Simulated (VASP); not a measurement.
Here is a VASP 6.6.1 calculation.

INCAR

```
SYSTEM = SnO2
ALGO = Normal
EDIFF = 1E-6
EDIFFG = -0.01
ENCUT = 600
GGA = RP
IBRION = 2
ISIF = 3
ISMEAR = -1
LASPH = .True.
LCHARG = .False.
LREAL = .False.
LWAVE = .False.
NELM = 80
NSW = 60
PREC = Accurate
SIGMA = 0.05
```

The input KPOINTS:

```
k-points
0
Gamma
  10 10 10
  0 0 0
```

File POSCAR:

```
SnO2
1.0
    1.6170930752      0.9336291223      4.8005925840
   -1.6170930752      0.9336291223      4.8005925840
    0.0000000000     -1.8672582446      4.8005925840
Sn O
1 2
Direct
    0.5000000000      0.5000000000      0.5000000000
    0.7628300000      0.7628300000      0.7628300000
    0.2371700000      0.2371700000      0.2371700000
```

Potentials or basis: VASP PAW PBE potentials, release 64 (Sn_d, O).

Run with:

```console
$ cat potpaw_PBE.64/Sn_d/POTCAR potpaw_PBE.64/O/POTCAR > POTCAR
$ mpirun -np 1 vasp_std > vasp.out
```

(1) Predict the band gap on the k mesh.

(2) Estimate the relaxed volume.

## Answers

(1) 2.17 eV (least direct gap 2.46 eV).

(2) 16.57 Å³/atom.

Caveat: the PAW data sets were made with another functional, which shifts forces and pressure a little; spin-orbit coupling is left out, which moves the levels of the heavy elements.

Time and hardware: the RPBE cell relaxation behind this (3 atoms in its input) needed 20 min of wall time on one MPI rank of Intel Xeon 6975P-C (Granite Rapids). The host was shared with other jobs, which can slow a run.
